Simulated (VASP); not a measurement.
A run of VASP 6.6.1:

File INCAR:

```
ALGO = Normal
EDIFF = 1E-6
ENCUT = 520
GGA = PE
ISIF = 2
ISMEAR = -1
LASPH = True
LCHARG = False
LREAL = False
LWAVE = False
NBANDS = 10
NELM = 100
PREC = Accurate
SIGMA = 0.05
```

The input KPOINTS:

```
k-points
0
Gamma
  10 10 10
```

POSCAR

```
I
1.0
    3.4643880515      0.0000000000      0.0000000000
    0.0000000000      3.4643880515      0.0000000000
    0.0000000000      0.0000000000      3.4643880515
I
1
Direct
    0.0000000000      0.0000000000      0.0000000000
```

Potentials or basis: VASP PAW PBE potentials, release 64 (I).

The run is started by

```bash
$ cat potpaw_PBE.64/I/POTCAR > POTCAR
$ mpirun -np 1 vasp_std > vasp.out
```

Hardware: 1 thread of Intel(R) Xeon(R) 6975P-C (Granite Rapids) (shared host).

Q: Estimate the wall time of this run.

A: Wall time 7.9 s on 1 thread of Intel(R) Xeon(R) 6975P-C (Granite Rapids) (shared host), peak memory 0.16 GiB. Counts: scf iterations 10, k points 56.
